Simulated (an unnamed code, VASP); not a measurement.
Cu3O2: VASP beside the unnamed code

Contents of INCAR:

```
PREC = Accurate ; ENCUT = 520
EDIFF = 1E-7 ; ISMEAR = 0
SIGMA = 0.15 ; LREAL = False
LASPH = True ; NELM = 80
ALGO = Normal ; ISIF = 2
LWAVE = False ; LCHARG = False
GGA = CA ; NBANDS = 30
```

The input KPOINTS:

```
Automatic mesh
0
Gamma
  14 14 14
```

The input POSCAR:

```
Cu3O2
1.0
   -1.9745500000      1.9745500000      3.3971000000
    1.9745500000     -1.9745500000      3.3971000000
    1.9745500000      1.9745500000     -3.3971000000
Cu O
3 2
Direct
    0.2500000000      0.7500000000      0.5000000000
    0.7500000000      0.2500000000      0.5000000000
    0.0000000000      0.0000000000      0.0000000000
    0.0000000000      0.5000000000      0.5000000000
    0.5000000000      0.0000000000      0.5000000000
```

Input for the unnamed code:

```yaml
crystal:
  lattice:
    - [-1.97455, 1.97455, 3.3971]
    - [1.97455, -1.97455, 3.3971]
    - [1.97455, 1.97455, -3.3971]
  atoms:
    - { symbol: Cu, position: [0.25, 0.75, 0.5] }
    - { symbol: Cu, position: [0.75, 0.25, 0.5] }
    - { symbol: Cu, position: [0.0, 0.0, 0.0] }
    - { symbol: O, position: [0.0, 0.5, 0.5] }
    - { symbol: O, position: [0.5, 0.0, 0.5] }
basis:
  ecutwfc: 520.0
kpoints:
  mp_grid: { grid: [14, 14, 14] }
hamiltonian:
  xc: lda
  pseudopotentials: { kind: paw, paw: { folder: soft_1 } }
scf:
  occupations: { method: gaussian, width: 0.15 }
output:
  forces: true
  stress: true
  eigenvalues: true
```

Alike in both runs: task single point; functional LDA; k mesh 14 × 14 × 14; occupations gaussian, width 0.15 eV; no spin polarisation.

|  | VASP | unnamed code |
| --- | --- | --- |
| version | VASP 6.6.1 | unnamed code |
| potentials or method | VASP PAW LDA potentials, release 64 (Cu, O), cutoff 520 eV | scalar-relativistic, plane waves, PAW |
| valence electrons in the cell | 45 | 69 |

|  | VASP | unnamed code | unnamed code less VASP |
| --- | --- | --- | --- |
| gap on the k mesh at the Fermi level (eV) | none | none | - |
| pressure (GPa) | 17.9 | 15.9 | -1.98 |
| traceless stress, the component that is largest in VASP (GPa) | 28.17 | 25.46 | -2.711 |

LDA's correlation is that of Perdew and Zunger in VASP and of Perdew and Wang (1992) in the unnamed code. A gap of «none» marks a metal or a gap that the smearing closes. VASP's potentials hold 45 valence electrons a cell and the unnamed code's 69, so a difference there can come from the potentials and not from the codes.

Run times:

- unnamed code: 25 s of wall time on 4 threads of an Arm Neoverse N1, started by `dft run input.yaml --threads 4 --pin off --max-ram 8192MiB --backend cpu --events-out ev --progress --plain --runs-dir out`.

Each time is that of a single run on a host shared with other jobs, which can slow it. A run may also have computed things that aren't shown. The unnamed code was a development build.
